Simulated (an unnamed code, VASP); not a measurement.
# Two plane-wave programs on InP

```
In P
1.0
     0.00000    2.93050    2.93050
     2.93050    0.00000    2.93050
     2.93050    2.93050    0.00000
In P
1 1
Direct
  0.00000 0.00000 0.00000
  0.75000 0.75000 0.75000
```

Alike in both runs: functional PBEsol-based global hybrid with a share of 0.25 of exact exchange; k mesh 4 × 4 × 4; occupations fermi-dirac, width 0.05 eV; no spin polarisation.

```csv
,VASP,unnamed code
version,VASP 6.6.1,unnamed code
potentials or method,"VASP PAW PBE potentials, release 64 (In_d, P)",unnamed-code PAW
plane-wave cutoff (eV),520,420
valence electrons in the cell,18,18
task,single point,band structure
```

```tsv
	VASP	unnamed code	unnamed code less VASP
gap on the k mesh at the Fermi level (eV)	2.14	2.09	-0.051
least direct gap on the mesh (eV)	2.14	2.09	-0.051
pressure (GPa)	-0.6	-0.4	+0.16
```

VASP's potentials were made for PBE, not for PBEsol-based global hybrid. With one functional, cell and mesh, what is left measures potentials, basis and numerics.

The k mesh is coarse, so the values compare programs but aren't converged.

Time and hardware:

|  | VASP | unnamed code |
| --- | --- | --- |
| wall time | not given | 143 s |
| run on | 1 core | 2 threads |
| processor | AMD EPYC 9R45 (Zen 5) | Intel Xeon at 2.7 GHz |
| launch command | `mpirun -np 1 vasp_std > vasp.out` | `dft run input.yaml --threads 2 --pin off --max-ram 5632MiB --backend cpu --events-out ev --progress --plain --runs-dir out` |

Each run was timed once on a host shared with other jobs, which can slow it. A time includes anything else that the run computed. The unnamed code was a development build. These times show the scale of the cost.
